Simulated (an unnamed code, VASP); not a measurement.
# Two plane-wave programs on AlNi

```xyz
6
Lattice="0.0000 -2.8618 0.0000 0.0000 0.0000 -2.8618 11.7855 -0.4770 -0.4770" Properties=species:S:1:pos:R:3 pbc="T T T"
Al    0.7155   -2.8618    0.0000
Al    3.5773   -2.8618    0.0000
Al    6.4391   -2.8618    0.0000
Ni    7.8700   -1.4309   -1.4309
Ni    2.1464   -1.4309   -1.4309
Ni    5.0082   -1.4309   -1.4309
```

Alike in both runs: task single point; functional PBEsol; k mesh 15 × 15 × 5; occupations gaussian, width 0.15 eV; no spin polarisation.

```csv
,VASP,unnamed code
version,VASP 6.6.1,unnamed code
potentials or method,"VASP PAW PBE potentials, release 64 (Al, Ni)","scalar-relativistic, plane waves, PAW"
plane-wave cutoff (eV),520,520
valence electrons in the cell,39,63
```

```csv
,VASP,unnamed code,unnamed code less VASP
gap on the k mesh at the Fermi level (eV),none,none,-
pressure (GPa),-4.5,-4.7,-0.14
"traceless stress, the component that is largest in VASP (GPa)",1.93,1.98,+0.051
rms of the force components (eV/Å),0.298,0.303,+0.0050
```

VASP's potentials were made for PBE, not for PBEsol, and the unnamed code warns of the same on its side. Atom by atom the forces differ by 0.006 eV/Å (rms over components). A gap of «none» marks a metal or a gap that the smearing closes. VASP's potentials hold 39 valence electrons a cell and the unnamed code's 63, so a difference there can come from the potentials and not from the codes.

Time and hardware:

|  | VASP | unnamed code |
| --- | --- | --- |
| wall time | not given | 68 s |
| run on | 1 core | 4 threads |
| processor | AMD EPYC 7R43 (Zen 3) | Arm Neoverse V1 |
| launch command | `mpirun -np 1 vasp_std > vasp.out` | `dft run input.yaml --threads 4 --pin off --max-ram 8192MiB --backend cpu --events-out ev --progress --plain --runs-dir out` |

Each time is that of a single run on a shared host, so it is rough. A time includes anything else that the run computed. The unnamed code was a development build.
